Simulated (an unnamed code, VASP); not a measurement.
**Two plane-wave programs on CdI2**

The input POSCAR:

```
CdI2
1.0
    4.2483568959      0.0000000000      0.0000000000
   -2.1241784480      3.6791849962      0.0000000000
    0.0000000000      0.0000000000      6.8844151795
Cd I
1 2
Direct
    0.0000000000      0.0000000000      0.0000000000
    0.3333333333      0.6666666667      0.2495592321
    0.6666666667      0.3333333333      0.7504407679
```

The input INCAR.step1:

```
SYSTEM = CdI2
  PREC = Accurate
  ENCUT = 400
  EDIFF = 1E-5
  ISMEAR = 0
  SIGMA = 0.01
  LREAL = .False.
  LASPH = .True.
  NELM = 120
  ALGO = Normal
  ISIF = 2
  LWAVE = .True.
  GGA = PE
  NBANDS = 20
  GGA_COMPAT = .False.
  KPAR = 4
```

The input INCAR.step2:

```
SYSTEM = CdI2
  PREC = Accurate
  ENCUT = 400
  EDIFF = 1E-6
  ISMEAR = 0
  SIGMA = 0.01
  LREAL = .False.
  LASPH = .True.
  NELM = 120
  ALGO = Normal
  ISIF = 2
  LWAVE = .False.
  LCHARG = .True.
  GGA = PE
  LHFCALC = .True.
  HFSCREEN = 0.2079
  PRECFOCK = Normal
  LVHAR = .True.
  ISTART = 1
  NBANDS = 20
  GGA_COMPAT = .False.
  KPAR = 4
```

File KPOINTS:

```
regular mesh
0
Gamma
  6 6 4
  0 0 0
```

Input for the unnamed code:

```yaml
crystal:
  lattice:
    - [4.2483568959, 0.0, 0.0]
    - [-2.124178448, 3.6791849962, 0.0]
    - [0.0, 0.0, 6.8844151795]
  atoms:
    - { symbol: Cd, position: [0.0, 0.0, 0.0] }
    - { symbol: I, position: [0.3333333333, 0.6666666667, 0.2495592321] }
    - { symbol: I, position: [0.6666666667, 0.3333333333, 0.7504407679] }
kpoints:
  mp_grid: { grid: [6, 6, 4] }
  band_path:
    path:
      - [0.0, 0.0, 0.0]
      - [0.5, 0.0, 0.0]
      - [0.3333333333, 0.3333333333, 0.0]
      - [0.0, 0.0, 0.5]
      - [0.5, 0.0, 0.5]
      - [0.3333333333, 0.3333333333, 0.5]
      - [-0.125, 0.125, 0.203125]
      - [0.0, 0.455729, 0.359375]
    npoints: 1
hamiltonian:
  xc: hse06
scf:
  occupations: { method: fixed }
  n_extra_bands: 4
output:
  forces: true
  stress: true
  eigenvalues: true
```

Alike in both runs: task single point; functional HSE06; k mesh 6 × 6 × 4; no spin polarisation.

```csv
,VASP,unnamed code
version,VASP 6.6.1,unnamed code
potentials or method,"VASP PAW PBE potentials, release 64 (Cd, I)","plane waves, PAW"
plane-wave cutoff (eV),400,420
occupations,"gaussian, width 0.01 eV",fixed
valence electrons in the cell,26,54
```

The unnamed code gave:

| Item | Value |
| --- | --- |
| gap on the k mesh at the Fermi level (eV) | 3.34 |
| pressure (GPa) | 0.8 |
| traceless stress, the component that is largest in VASP (GPa) | -0.05 |
| rms of the force components (eV/Å) | 0.036 |

Question: Estimate VASP's values.

Answer: gap on the k mesh at the Fermi level (eV): 3.34; pressure (GPa): 0.6; traceless stress, the component that is largest in VASP (GPa): -0.06; rms of the force components (eV/Å): 0.029.

Atom by atom the forces differ by 0.007 eV/Å (rms over components). VASP's potentials hold 26 valence electrons a cell and the unnamed code's 54, so a difference there can come from the potentials and not from the codes. The unnamed code's warnings: stress exchange threshold loose, stress scf threshold loose.

Spin-orbit coupling is off throughout.

How long it took:

|  | unnamed code | VASP |
| --- | --- | --- |
| wall time | 6.2 min | not given |
| run on | 2 threads | 4 cores (one MPI rank each) |
| processor | Arm Neoverse N1 | Intel Xeon 6975P-C (Granite Rapids) |
| launch command | `dft run input.yaml --threads 2 --pin off --max-ram 2211MiB --backend cpu --events-out ev --progress --plain --runs-dir out` | `mpirun -np 4 vasp_std > vasp.out` |

Each run was timed once on a host shared with other jobs, which can slow it. A run may also have computed things that aren't shown. The unnamed code was a development build. These times show the scale of the cost.
